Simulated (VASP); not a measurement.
# MgS (R3m) in VASP: relaxation of the atoms with PBEsol

Aim: the relaxation of the atoms of MgS with PBEsol.

Everything below comes from runs of VASP 6.6.1. Logs are shortened: lines on timing, memory, paths and dates and some standing lists are left out, and cuts for length are marked.

**1. The cell of the first run**

It takes space group R3m (No. 160, trigonal). Conventional cell: a = 4.036 Å, b = 4.036 Å, c = 9.718 Å, α = 90.00°, β = 90.00°, γ = 120.00°. Within 3.2 Å of Mg (site symmetry 3m) lie 4 S at 2.45 to 2.46 Å. Within 3.2 Å of S (site symmetry 3m) lie 4 Mg at 2.45 to 2.46 Å.

**2. Relaxation of the atoms, PBEsol (strained cell)**

The input, INCAR:

```
SYSTEM = MgS
ALGO = Normal
EDIFF = 1E-7
EDIFFG = -0.002
ENCUT = 520
GGA = PS
GGA_COMPAT = .FALSE.
IBRION = 2
ISIF = 2
ISMEAR = 0
LASPH = .TRUE.
LCHARG = .FALSE.
LREAL = .FALSE.
LWAVE = .FALSE.
NELM = 120
NELMIN = 4
NSW = 60
PREC = Accurate
SIGMA = 0.02
```

The input, KPOINTS:

```
k-points
0
G
  6 6 6
  0 0 0
```

The input, POSCAR:

```
MgS
1.0
   -0.0324284730      2.8215300817      2.8215300817
    2.8215300817     -0.0324284730      2.8215300817
    2.8215300817      2.8215300817     -0.0324284730
Mg S
1 1
Direct
   -0.0010127458     -0.0010127458     -0.0010127458
    0.2510127458      0.2510127458      0.2510127458
```

Potentials or basis: VASP PAW PBE potentials, release 64 (Mg, S).

On the command line:

```sh
> cat potpaw_PBE.64/Mg/POTCAR potpaw_PBE.64/S/POTCAR > POTCAR
> mpirun -np 1 vasp_std > vasp.out
```

OUTCAR:

```text
SYSTEM = MgS
   EDIFF = 1E-7
   EDIFFG = -0.002
   ENCUT = 520
   GGA = PS
   IBRION = 2
   ISIF = 2
   ISMEAR = 0
   LASPH = .TRUE.
   LREAL = .FALSE.
   NELM = 120
   NELMIN = 4
   NSW = 60
   PREC = Accurate

 ion  position               nearest neighbor table
   1  0.999  0.999  0.999-   2 2.45   2 2.46   2 2.46   2 2.46
   2  0.251  0.251  0.251-   1 2.45   1 2.46   1 2.46   1 2.46

  LATTYP: Found a trigonal (rhomboedric) cell.
 ALAT       =     3.9903778781
 COS(alpha) =     0.4884745152

  Lattice vectors:

 A1 = (  -0.0324284730,   2.8215300817,   2.8215300817)
 A2 = (   2.8215300817,  -0.0324284730,   2.8215300817)
 A3 = (   2.8215300817,   2.8215300817,  -0.0324284730)

Analysis of symmetry for initial positions (statically):
=====================================================================
 Subroutine PRICEL returns:
 Original cell was already a primitive cell.

 Routine SETGRP: Setting up the symmetry group for a
 trigonal (rhombohedral) supercell.

 Subroutine GETGRP returns: Found  6 space group operations
 (whereof  6 operations were pure point group operations)
 out of a pool of 12 trial point group operations.

The static configuration has the point symmetry C_3v.

Analysis of symmetry for dynamics (positions and initial velocities):
=====================================================================
 Subroutine PRICEL returns:
 Original cell was already a primitive cell.

 Routine SETGRP: Setting up the symmetry group for a
 trigonal (rhombohedral) supercell.

 Subroutine GETGRP returns: Found  6 space group operations
 (whereof  6 operations were pure point group operations)
 out of a pool of 12 trial point group operations.

The dynamic configuration has the point symmetry C_3v.

 Subroutine INISYM returns: Found  6 space group operations
 (whereof  6 operations are pure point group operations),
 and found     1 'primitive' translations

----------------------------------------------------------------------------------------

                                     Primitive cell

  volume of cell :      45.6990

  direct lattice vectors                    reciprocal lattice vectors
    -0.032428473  2.821530082  2.821530082    -0.174182658  0.176207854  0.176207854
     2.821530082 -0.032428473  2.821530082     0.176207854 -0.174182658  0.176207854
[... 94 lines left out ...]
   TEBEG  =    0.0;   TEEND  =   0.0 temperature during run
   PSTRESS=    0.0 pullay stress
   NELECT =       8.0000    total number of electrons
   NUPDOWN=      -1.0000    fix difference up-down
   EMIN   =  10.00;   EMAX   =-10.00  energy-range for DOS
   EFERMI =   0.00;   METHOD = LEGACY
   ISMEAR =     0;   SIGMA  =   0.02  broadening in eV -4-tet -1-fermi 0-gaus
   EFERMI_NEDOS =   21; number of points for ismear=-14 and -15
   IALGO  =     38    algorithm
   IMIX   =      4    mixing-type and parameters
     AMIX     =   0.40;   BMIX     =  1.00
     AMIX_MAG =   1.60;   BMIX_MAG =  1.00
  volume/ion in A,a.u.               =      22.85       154.20
  Fermi-wavevector in a.u.,A,eV,Ry     =   0.915804  1.730618 11.411161  0.838697
  Thomas-Fermi vector in A             =   2.040587
   LORBIT       =      0    0 simple, 1 ext, 2 COOP (PROOUT), +10 PAW based schemes
   GGA     = PS    functional components
   LHFCALC =     F    Hartree Fock is set to
   AEXX    =    0.0000 exact exchange contribution
   IVDW    =     0    specifies the selected vdW correction
   LEPSILON=     F    determine dielectric tensor
   LRPA    =     F    only Hartree local field effects (RPA)
 conjugate gradient relaxation of ions
 non-spin polarized calculation
 Gauss-broadening in eV      SIGMA  =   0.02
  energy-cutoff  :      520.00
  volume of cell :       45.70
 maximum number of plane-waves:      1250
 NGX is ok and might be reduce to    30

--------------------------------------- Ionic step        1  -------------------------------------------

 number of electron       8.0000001 magnetization

 Free energy of the ion-electron system (eV)
  ---------------------------------------------------
  ext. energy  EPLUGINS =         0.00000000
  ---------------------------------------------------
  free energy    TOTEN  =        -8.91396609 eV

  energy without entropy =       -8.91396609  energy(sigma->0) =       -8.91396609

------------------------ aborting loop because EDIFF is reached ----------------------------------------

  FORCE on cell =-STRESS in cart. coord.  units (eV):
  Direction    XX          YY          ZZ          XY          YZ          ZX
  --------------------------------------------------------------------------------------
  -------------------------------------------------------------------------------------
  Total       -0.2274671     -0.2274671     -0.2274671      0.0974836      0.0974836      0.0974836
  in kB       -7.9748420     -7.9748420     -7.9748420      3.4177102      3.4177102      3.4177102
  external PRESSURE =      -7.9748420 kB  Pullay stress =       0.0000000 kB
[... 59 lines left out ...]
--------------------------------------- Ionic step        3  -------------------------------------------

 number of electron       8.0000001 magnetization

 Free energy of the ion-electron system (eV)
  ---------------------------------------------------
  ext. energy  EPLUGINS =         0.00000000
  ---------------------------------------------------
  free energy    TOTEN  =        -8.91397661 eV

  energy without entropy =       -8.91397661  energy(sigma->0) =       -8.91397661

 E-fermi :   1.1268     XC(G=0):  -8.5494

 val. band max:        1.0243554658   @ k =   0.0000   0.0000   0.0000
 cond. band min:       4.2154555094   @ k =   0.0000   0.0000   0.0000
 fundamental gap:      3.1911000436
 Fermi energy:         1.1267612977

 k-point     1 :       0.0000    0.0000    0.0000
  band No.  band energies     occupation
      1     -10.2871      2.00000
      2       0.9265      2.00000
      3       0.9265      2.00000
      4       1.0244      2.00000
      5       4.2155      0.00000
      6       8.7373      0.00000
      7       8.7373      0.00000
      8       8.9694      0.00000
[... 243 lines left out ...]
 k-point    24 :      -0.3333    0.5000    0.1667
  band No.  band energies     occupation
      1      -9.3772      2.00000
      2      -1.5642      2.00000
      3      -0.6160      2.00000
      4      -0.3142      2.00000
      5       5.7773      0.00000
      6       7.6982      0.00000
      7      10.1259      0.00000
      8      10.3042      0.00000

 [... further k-points ...]
[... 5 lines left out ...]
  --------------------------------------------------------------------------------------
  -------------------------------------------------------------------------------------
  Total       -0.2280462     -0.2280462     -0.2280462      0.0904448      0.0904448      0.0904448
  in kB       -7.9951437     -7.9951437     -7.9951437      3.1709336      3.1709336      3.1709336
  external PRESSURE =      -7.9951437 kB  Pullay stress =       0.0000000 kB
[... 17 lines left out ...]
  FREE ENERGIE OF THE ION-ELECTRON SYSTEM (eV)
  ---------------------------------------------------
  free  energy   TOTEN  =        -8.9139766124 eV

  energy  without entropy=       -8.9139766124  energy(sigma->0) =       -8.91397661

 reached required accuracy - stopping structural energy minimisation
```

CONTCAR:

```text
MgS
   1.00000000000000
    -0.0324284730000000    2.8215300817000002    2.8215300817000002
     2.8215300817000002   -0.0324284730000000    2.8215300817000002
     2.8215300817000002    2.8215300817000002   -0.0324284730000000
  Mg              S
     1     1
Direct
     0.9988854367423358    0.9988854367423358    0.9988854367423358
     0.2511145632576642    0.2511145632576642    0.2511145632576642

  0.00000000E+00  0.00000000E+00  0.00000000E+00
  0.00000000E+00  0.00000000E+00  0.00000000E+00
```

Run time: 38 s. Hardware: 1 thread of Intel Xeon 8481C, shared host; peak memory 0.17 GiB.

What came out:

```
Free energy               : -8.9140 eV
Energy gained by relaxing : 0.0 meV/atom
Ionic steps               : 3
Pressure after relaxing   : -0.8 GPa
Band gap on the k mesh    : 3.19 eV
```

Final structure:
```
Mg S
1.0
    -0.03243    2.82153    2.82153
     2.82153   -0.03243    2.82153
     2.82153    2.82153   -0.03243
Mg S
1 1
Direct
  0.99889 0.99889 0.99889
  0.25111 0.25111 0.25111
```

Caveat: the cell differs from its parent crystal (strained cell); the PAW data sets were made with another functional, which shifts forces and pressure a little.
